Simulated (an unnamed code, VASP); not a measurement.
**Two plane-wave programs on Ge**

The input POSCAR:

```
Ge
1.0
    1.4670064500     -2.7305418000      0.0000000000
    1.4670064500      2.7305418000      0.0000000000
    0.0000000000      0.0000000000      2.6982310000
Ge
1
Direct
    0.5000000000      0.5000000000      0.0000000000
```

The input INCAR.step1:

```
SYSTEM = Ge
PREC = Accurate
ENCUT = 520
ISMEAR = 0
SIGMA = 0.15
LREAL = .FALSE.
LASPH = .TRUE.
NELM = 60
NBANDS = 13
GGA = PE
ALGO = Normal
EDIFF = 1E-4
LWAVE = .TRUE.
LCHARG = .FALSE.
```

INCAR.step2

```
SYSTEM = Ge
PREC = Accurate
ENCUT = 520
EDIFF = 1E-6
ISMEAR = 0
SIGMA = 0.15
LREAL = .FALSE.
LASPH = .TRUE.
NELM = 60
ALGO = Normal
ISIF = 2
LWAVE = .FALSE.
LCHARG = .FALSE.
METAGGA = R2SCAN
LMIXTAU = .TRUE.
NBANDS = 13
ISTART = 1
```

Contents of KPOINTS:

```
Automatic mesh
0
G
  20 20 18
  0 0 0
```

Input for the unnamed code:

```yaml
crystal:
  lattice:
    - [1.46700645, -2.7305418, 0.0]
    - [1.46700645, 2.7305418, 0.0]
    - [0.0, 0.0, 2.698231]
  atoms:
    - { symbol: Ge, position: [0.5, 0.5, 0.0] }
basis:
  ecutwfc: 500
kpoints:
  mp_grid: { grid: [20, 20, 18] }
hamiltonian:
  xc: r2scan
scf:
  occupations: { method: gaussian, width: 0.15 }
output:
  forces: true
  stress: true
  eigenvalues: true
```

Change from the starting cell: strain +0.050 along x and y, +0.000 along z, atoms carried along.

Alike in both runs: task single point; functional r2SCAN; k mesh 20 × 20 × 18; occupations gaussian, width 0.15 eV; no spin polarisation.

|  | VASP | unnamed code |
| --- | --- | --- |
| version | VASP 6.6.1 | unnamed code |
| potentials or method | VASP PAW PBE potentials, release 64 (Ge_d) | scalar-relativistic, plane waves, PAW |
| plane-wave cutoff (eV) | 520 | 500 |
| valence electrons in the cell | 14 | 14 |

The unnamed code gave:

| Item | Value |
| --- | --- |
| gap on the k mesh at the Fermi level (eV) | none |
| pressure (GPa) | -7.6 |
| traceless stress, the component that is largest in VASP (GPa) | 3.62 |

Question: Estimate VASP's values.

Answer: gap on the k mesh at the Fermi level (eV): none; pressure (GPa): -7.7; traceless stress, the component that is largest in VASP (GPa): 3.63.

VASP's potentials were made for PBE, not for r2SCAN. A gap of «none» marks a metal or a gap that the smearing closes.

How long it took:

- unnamed code: 25 s of wall time on 1 thread of an Intel Xeon Platinum 8488C (Sapphire Rapids), started by `dft run input.yaml --threads 1 --pin off --max-ram 2560MiB --backend cpu --events-out ev --progress --plain --runs-dir out`.

Each time is that of a single run on a shared host, so it is rough. A time includes anything else that the run computed. The unnamed code was a development build.
